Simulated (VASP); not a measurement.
# P (P2_12_12_1) in VASP: single point with PBE

Aim: the single point of P with PBE.

Program: VASP 6.6.1. These are calculated values, not measurements. Logs are shortened: lines on timing, memory, paths and dates and some standing lists are left out, and cuts for length are marked.

## Step 1: The cell of the first run

The typed cell holds 8 atoms: a = 4.954 Å, b = 5.171 Å, c = 5.094 Å, α = 90.00°, β = 90.00°, γ = 90.00°.

The cell was generated, and may not be a known phase.

## Step 2: Single point, PBE

Input file INCAR:

```
  PREC = Accurate
  ENCUT = 520
  EDIFF = 1E-7
  ISMEAR = 0
  SIGMA = 0.1
  LREAL = False
  LASPH = True
  NELM = 60
  ALGO = Normal
  ISIF = 2
  LWAVE = False
  LCHARG = False
  GGA = PE
  NBANDS = 30
```

Input file KPOINTS:

```
regular mesh
0
Gamma
  6 4 4
```

Input file POSCAR:

```
P
1.0
    4.9539406984      0.0000000000      0.0000000000
    0.0000000000      5.1707748046      0.0000000000
    0.0000000000      0.0000000000      5.0939038579
P
8
Direct
    0.7501076663      0.7778413956      0.0276558258
    0.2498923337      0.2778413956      0.4723441742
    0.2501076663      0.7221586044      0.9723441742
    0.7498923337      0.2221586044      0.5276558258
    1.2498806599      0.2782102193      1.0265298870
   -0.2498806599      0.7782102193      0.4734701130
    0.7498806599      0.2217897807     -0.0265298870
    0.2501193401      0.7217897807      0.5265298870
```

Potentials or basis: VASP PAW PBE potentials, release 64 (P).

On the command line:

```bash
cat potpaw_PBE.64/P/POTCAR > POTCAR
mpirun -np 1 vasp_std > vasp.out
```

OUTCAR:

```text
PREC = Accurate
   ENCUT = 520
   EDIFF = 1E-7
   ISMEAR = 0
   LREAL = False
   LASPH = True
   NELM = 60
   ISIF = 2
   GGA = PE

 ion  position               nearest neighbor table
   1  0.750  0.778  0.028-   6 2.27   7 2.31   3 2.51   3 2.51   6 2.82   7 2.89
   2  0.250  0.278  0.472-   5 2.27   8 2.31   4 2.51   4 2.51   5 2.82   8 2.89
   3  0.250  0.722  0.972-   8 2.27   5 2.31   1 2.51   1 2.51   8 2.82   5 2.89
   4  0.750  0.222  0.528-   7 2.27   6 2.31   2 2.51   2 2.51   7 2.82   6 2.89
   5  0.250  0.278  0.027-   2 2.27   3 2.31   7 2.51   7 2.51   2 2.82   3 2.89
   6  0.750  0.778  0.473-   1 2.27   4 2.31   8 2.51   8 2.51   1 2.82   4 2.89
   7  0.750  0.222  0.973-   4 2.27   1 2.31   5 2.51   5 2.51   4 2.82   1 2.89
   8  0.250  0.722  0.527-   3 2.27   2 2.31   6 2.51   6 2.51   3 2.82   2 2.89

  LATTYP: Found a simple orthorhombic cell.
 ALAT       =     4.9539406984
 B/A-ratio  =     1.0282528936
 C/A-ratio  =     1.0437700246

  Lattice vectors:

 A1 = (  -4.9539406984,   0.0000000000,   0.0000000000)
 A2 = (   0.0000000000,   0.0000000000,   5.0939038579)
 A3 = (   0.0000000000,   5.1707748046,   0.0000000000)

Analysis of symmetry for initial positions (statically):
=====================================================================
 Subroutine PRICEL returns:
 Original cell was already a primitive cell.

 Routine SETGRP: Setting up the symmetry group for a
 simple orthorhombic supercell.

 Subroutine GETGRP returns: Found  4 space group operations
 (whereof  1 operations were pure point group operations)
 out of a pool of  8 trial point group operations.

The static configuration has the point symmetry C_1 .
 The point group associated with its full space group is D_2 .

Analysis of symmetry for dynamics (positions and initial velocities):
=====================================================================
 Subroutine PRICEL returns:
 Original cell was already a primitive cell.

 Routine SETGRP: Setting up the symmetry group for a
 simple orthorhombic supercell.

 Subroutine GETGRP returns: Found  4 space group operations
 (whereof  1 operations were pure point group operations)
 out of a pool of  8 trial point group operations.

The dynamic configuration has the point symmetry C_1 .
 The point group associated with its full space group is D_2 .

 Subroutine INISYM returns: Found  4 space group operations
 (whereof  1 operations are pure point group operations),
 and found     1 'primitive' translations

----------------------------------------------------------------------------------------

                                     Primitive cell

  volume of cell :     130.4840

  direct lattice vectors                    reciprocal lattice vectors
     4.953940698  0.000000000  0.000000000     0.201859502  0.000000000  0.000000000
     0.000000000  5.170774805  0.000000000     0.000000000  0.193394614  0.000000000
     0.000000000  0.000000000  5.093903858     0.000000000  0.000000000  0.196313089

  length of vectors
     4.953940698  5.170774805  5.093903858     0.201859502  0.193394614  0.196313089

  position of ions in fractional coordinates (direct lattice)
     0.750107666  0.777841396  0.027655826
     0.249892334  0.277841396  0.472344174
     0.250107666  0.722158604  0.972344174
     0.749892334  0.222158604  0.527655826
     0.249880660  0.278210219  0.026529887
     0.750119340  0.778210219  0.473470113
     0.749880660  0.221789781  0.973470113
     0.250119340  0.721789781  0.526529887

  ion indices of the primitive-cell ions
   primitive index   ion index
                 1           1
                 2           2
                 3           3
                 4           4
                 5           5
                 6           6
                 7           7
                 8           8

----------------------------------------------------------------------------------------

 KPOINTS: regular mesh

Automatic generation of k-mesh.
 Grid dimensions read from file:
 generate k-points for:    6    4    4

 Generating k-lattice:

  Cartesian coordinates                     Fractional coordinates (reciprocal lattice)
     0.033643250  0.000000000  0.000000000     0.166666667  0.000000000  0.000000000
     0.000000000  0.048348654  0.000000000     0.000000000  0.250000000  0.000000000
     0.000000000  0.000000000  0.049078272     0.000000000  0.000000000  0.250000000

  Length of vectors
     0.033643250  0.048348654  0.049078272

  Shift w.r.t. Gamma in fractional coordinates (k-lattice)
     0.000000000  0.000000000  0.000000000

 Subroutine IBZKPT returns following result:
 ===========================================

 Found     36 irreducible k-points:

 Following reciprocal coordinates:
            Coordinates               Weight
  0.000000  0.000000  0.000000      1.000000
  0.166667  0.000000  0.000000      2.000000
  0.333333  0.000000  0.000000      2.000000
  0.500000  0.000000  0.000000      1.000000
  0.000000  0.250000  0.000000      2.000000
  0.166667  0.250000  0.000000      4.000000
[... 16 lines left out ...]
  0.333333  0.500000  0.250000      4.000000
  0.500000  0.500000  0.250000      2.000000
 [... further k-points ...]
   k-points           NKPTS =     36   k-points in BZ     NKDIM =     36   number of bands    NBANDS=     30
   number of dos      NEDOS =    301   number of ions     NIONS =      8
   total plane-waves  NPLWV =  64000
   dimension x,y,z NGX =    40 NGY =   40 NGZ =   40
   dimension x,y,z NGXF=    80 NGYF=   80 NGZF=   80
   ions per type =               8
   NGX,Y,Z   is equivalent  to a cutoff of  13.42, 12.86, 13.05 a.u.
   NGXF,Y,Z  is equivalent  to a cutoff of  26.85, 25.72, 26.11 a.u.
 SYSTEM =  unknown system
   PREC   = accura    normal or accurate (medium, high low for compatibility)
   ISTART =      0    job   : 0-new  1-cont  2-samecut
   ICHARG =      2    charge: 1-file 2-atom 10-const
   ISPIN  =      1    spin polarized calculation?
   LNONCOLLINEAR =      F non collinear calculations
   LSORBIT =      F    spin-orbit coupling
   LASPH  =      T    aspherical Exc in radial PAW
   ENCUT  =  520.0 eV  38.22 Ry    6.18 a.u.   9.21  9.61  9.47*2*pi/ulx,y,z
   NELM   =     60;   NELMIN=  2; NELMDL= -5     # of ELM steps
   EDIFF  = 0.1E-06   stopping-criterion for ELM
   LREAL  =      F    real-space projection
   EDIFFG = 0.1E-05   stopping-criterion for IOM
   NSW    =      0    number of steps for IOM
   IBRION =     -1    ionic relax: 0-MD 1-quasi-New 2-CG
   NFREE  =      0    steps in history (QN), initial steepest desc. (CG)
   ISIF   =      2    stress and relaxation
   ISYM   =      2    0-nonsym 1-usesym 2-fastsym
   POTIM  = 0.5000    time-step for ionic-motion
   TEBEG  =    0.0;   TEEND  =   0.0 temperature during run
   PSTRESS=    0.0 pullay stress
   NELECT =      40.0000    total number of electrons
   NUPDOWN=      -1.0000    fix difference up-down
   EMIN   =  10.00;   EMAX   =-10.00  energy-range for DOS
   EFERMI =   0.00;   METHOD = LEGACY
   ISMEAR =     0;   SIGMA  =   0.10  broadening in eV -4-tet -1-fermi 0-gaus
   EFERMI_NEDOS =   21; number of points for ismear=-14 and -15
   IALGO  =     38    algorithm
   IMIX   =      4    mixing-type and parameters
     AMIX     =   0.40;   BMIX     =  1.00
     AMIX_MAG =   1.60;   BMIX_MAG =  1.00
  volume/ion in A,a.u.               =      16.31       110.07
  Fermi-wavevector in a.u.,A,eV,Ry     =   1.103848  2.085969 16.578419  1.218479
  Thomas-Fermi vector in A             =   2.240312
   LORBIT       =      0    0 simple, 1 ext, 2 COOP (PROOUT), +10 PAW based schemes
   GGA     = PE    functional components
   LHFCALC =     F    Hartree Fock is set to
   AEXX    =    0.0000 exact exchange contribution
   IVDW    =     0    specifies the selected vdW correction
   LEPSILON=     F    determine dielectric tensor
   LRPA    =     F    only Hartree local field effects (RPA)
 non-spin polarized calculation
 Gauss-broadening in eV      SIGMA  =   0.10
  energy-cutoff  :      520.00
  volume of cell :      130.48
 maximum number of plane-waves:      3555
 NGX is ok and might be reduce to    40

 number of electron      40.0000000 magnetization

 Free energy of the ion-electron system (eV)
  ---------------------------------------------------
  ext. energy  EPLUGINS =         0.00000000
  ---------------------------------------------------
  free energy    TOTEN  =       -42.19633764 eV

  energy without entropy =      -42.18726681  energy(sigma->0) =      -42.19180223

 E-fermi :   8.4165     XC(G=0): -10.7128

 val. band max:        8.3651775154   @ k =   0.3333   0.2500   0.2500
 cond. band min:       8.4919181535   @ k =   0.1667   0.5000   0.0000
 fundamental gap:      0.1267406381
 Fermi energy:         8.4165297871

 k-point     1 :       0.0000    0.0000    0.0000
  band No.  band energies     occupation
      1      -7.5650      2.00000
      2      -4.0781      2.00000
      3      -4.0114      2.00000
      4      -3.6721      2.00000
      5      -1.3706      2.00000
      6       0.0121      2.00000
[... 22 lines left out ...]
     29      14.7534      0.00000
     30      15.0759      0.00000

 k-point     2 :       0.1667    0.0000    0.0000
  band No.  band energies     occupation
      1      -7.4213      2.00000
      2      -4.5288      2.00000
      3      -3.8731      2.00000
      4      -3.5261      2.00000
      5      -1.5449      2.00000
      6      -0.5013      2.00000
[... 22 lines left out ...]
     29      13.9697      0.00000
     30      14.1805      0.00000

 k-point     3 :       0.3333    0.0000    0.0000
  band No.  band energies     occupation
      1      -6.9963      2.00000
      2      -5.4323      2.00000
      3      -3.4684      2.00000
      4      -3.0932      2.00000
      5      -2.1048      2.00000
      6      -1.4754      2.00000
[... 682 lines left out ...]
     29      11.9448      0.00000
     30      11.9448      0.00000

 k-point    24 :       0.5000    0.5000    0.2500
  band No.  band energies     occupation
      1      -5.4274      2.00000
      2      -5.4274      2.00000
      3      -4.1327      2.00000
      4      -4.1327      2.00000
      5      -2.6805      2.00000
      6      -2.6805      2.00000
[... 22 lines left out ...]
     29      11.1432      0.00000
     30      11.1432      0.00000

 [... further k-points ...]

------------------------ aborting loop because EDIFF is reached ----------------------------------------

  FORCE on cell =-STRESS in cart. coord.  units (eV):
  Direction    XX          YY          ZZ          XY          YZ          ZX
  --------------------------------------------------------------------------------------
  -------------------------------------------------------------------------------------
  Total        0.0934623     -0.1550477     -0.4358947      0.0000000      0.0000000      0.0000000
  in kB        1.1475977     -1.9037881     -5.3522330      0.0000000      0.0000000      0.0000000
  external PRESSURE =      -2.0361412 kB  Pullay stress =       0.0000000 kB

 VOLUME and BASIS-vectors are now :
 -----------------------------------------------------------------------------
  energy-cutoff  :      520.00
  volume of cell :      130.48
      direct lattice vectors                 reciprocal lattice vectors
     4.953940698  0.000000000  0.000000000     0.201859502  0.000000000  0.000000000
     0.000000000  5.170774805  0.000000000     0.000000000  0.193394614  0.000000000
     0.000000000  0.000000000  5.093903858     0.000000000  0.000000000  0.196313089

 POSITION                                       TOTAL-FORCE (eV/Angst)
 -----------------------------------------------------------------------------------
      3.71599      4.02204      0.14088        -0.001495      0.026856      0.023319
      1.23795      1.43666      2.40608         0.001495      0.026856     -0.023319
      1.23902      3.73412      4.95303        -0.001495     -0.026856     -0.023319
      3.71492      1.14873      2.68783         0.001495     -0.026856      0.023319
      1.23789      1.43856      0.13514         0.001614      0.016233      0.046921
      3.71605      4.02395      2.41181        -0.001614      0.016233     -0.046921
      3.71486      1.14683      4.95876         0.001614     -0.016233     -0.046921
      1.23908      3.73221      2.68209        -0.001614     -0.016233      0.046921
 -----------------------------------------------------------------------------------
    total drift:                               -0.000000      0.000000     -0.000000

  FREE ENERGIE OF THE ION-ELECTRON SYSTEM (eV)
  ---------------------------------------------------
  free  energy   TOTEN  =       -42.1963376446 eV

  energy  without entropy=      -42.1872668104  energy(sigma->0) =      -42.19180223
```

Wall time 3.4 min (1 thread of Oxide Virtual Turin-like, shared host); peak memory 0.24 GiB.

Results:

* Free energy: -42.1963 eV
* Pressure: -0.2 GPa
* Largest force: 0.050 eV/Å
* Band gap on the k mesh: zero (bands 20 and 21 overlap by 0.70 eV)

Forces in eV/Å, atoms in the order of the input:
```
P   -0.001  0.027  0.023
P    0.001  0.027 -0.023
P   -0.001 -0.027 -0.023
P    0.001 -0.027  0.023
P    0.002  0.016  0.047
P   -0.002  0.016 -0.047
P    0.002 -0.016 -0.047
P   -0.002 -0.016  0.047
```

The gap in the log of VASP goes by the Fermi energy; the results here count the filled bands.